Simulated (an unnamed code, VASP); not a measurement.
# One calculation of Zr, two programs

File INCAR:

```
  PREC = Accurate
  ENCUT = 520
  EDIFF = 1E-6
  ISMEAR = -1
  SIGMA = 0.1
  LREAL = False
  LASPH = True
  NELM = 60
  ALGO = Normal
  ISIF = 2
  LWAVE = False
  LCHARG = False
  GGA = CA
  NBANDS = 19
```

Contents of KPOINTS:

```
Automatic mesh
0
Gamma
  19 19 10
```

Contents of POSCAR:

```
Zr
1.0
    3.1439658750      0.0000000000      0.0000000000
   -1.5719829375      2.7227543164      0.0000000000
    0.0000000000      0.0000000000      5.0894642161
Zr
2
Direct
    0.3333333333      0.6666666667      0.2500000000
    0.6666666667      0.3333333333      0.7500000000
```

Input for the unnamed code:

```yaml
crystal:
  lattice:
    - [3.143965875, 0.0, 0.0]
    - [-1.5719829375, 2.7227543164, 0.0]
    - [0.0, 0.0, 5.0894642161]
  atoms:
    - { symbol: Zr, position: [0.3333333333, 0.6666666667, 0.25] }
    - { symbol: Zr, position: [0.6666666667, 0.3333333333, 0.75] }
hamiltonian:
  xc: lda
  pseudopotentials:
    kind: paw
    paw:
      Zr: "pseudopotentials/Zr.paw"
basis:
  ecutwfc: 420
  fft_grid_basis: typed
kpoints:
  mp_grid: { grid: [19, 19, 10], shift: [0, 0, 0] }
magnetization:
  spin_polarized: false
scf:
  occupations: { method: fermi_dirac, width: 0.1 }
output:
  stress: true
```

Alike in both runs: task single point; functional LDA; k mesh 19 × 19 × 10; occupations fermi-dirac, width 0.1 eV; no spin polarisation.

```csv
,VASP,unnamed code
version,VASP 6.6.1,unnamed code
potentials or method,"VASP PAW LDA potentials, release 64 (Zr_sv), cutoff 520 eV","plane waves (420 eV) with PAW, scalar-relativistic"
valence electrons in the cell,24,24
```

VASP gave:

```
pressure (GPa)                                                : 0.1
traceless stress, the component that is largest in VASP (GPa) : 0.09
```

Q: Estimate the unnamed code's values.

A: Pressure (GPa): 0.0; traceless stress, the component that is largest in VASP (GPa): 0.05.

LDA's correlation is that of Perdew and Zunger in VASP and of Perdew and Wang (1992) in the unnamed code.
